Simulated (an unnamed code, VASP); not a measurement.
# Nb3C: VASP beside the unnamed code

```
Nb C
1.0
     6.30087    0.00000    0.00000
    -3.15043    5.45671    0.00000
     0.00000    0.00000    4.75856
Nb C
6 2
Cartesian
  1.6875 0.9743 3.5689
  3.1504 3.5081 3.5689
  -1.4629 4.4824 1.1896
  1.4629 4.4824 1.1896
  0.0000 1.9486 1.1896
  4.6133 0.9743 3.5689
  3.1504 1.8189 1.1896
  0.0000 3.6378 3.5689
```

Change from the starting cell: species swapped into the Pm3Al type (P6_3/mmc, No. 194).

Alike in both runs: task relaxation of cell and atoms; functional PBE; k mesh 3 × 3 × 4; occupations gaussian, width 0.1 eV; no spin polarisation.

```csv
,VASP,unnamed code
version,VASP 6.6.1,unnamed code
potentials or method,"VASP PAW PBE potentials, release 64 (Nb_sv, C), cutoff 600 eV","scalar-relativistic, plane waves, PAW"
valence electrons in the cell,86,86
```

```csv
,VASP,unnamed code,unnamed code less VASP
"gap on the k mesh at the Fermi level, each at its own relaxed structure (eV)",none,none,-
relaxed volume (Å³/atom),14.73,14.74,+0.012
relaxed cell length with the largest relative difference (Å),5.319,5.322,+0.0034
```

A gap of «none» marks a metal or a gap that the smearing closes.

The k mesh is coarse, so the values compare programs but aren't converged. Noted on VASP's run: the volume moved by over 15 %.

Run times:

|  | VASP | unnamed code |
| --- | --- | --- |
| wall time | not given | 43 s |
| run on | 1 core | 1 thread |
| processor | Intel Xeon Platinum 8259CL (Skylake/Cascade Lake) | Arm Neoverse V1 |
| launch command | `mpirun -np 1 vasp_std > vasp.out` | `dft run input.yaml --threads 1 --pin off --max-ram 2560MiB --backend cpu --events-out ev --progress --plain --runs-dir out` |

Each run was timed once on a host shared with other jobs, which can slow it. The unnamed code's time covers its whole relaxation, of 8 steps. The unnamed code was a development build. These times show the scale of the cost.
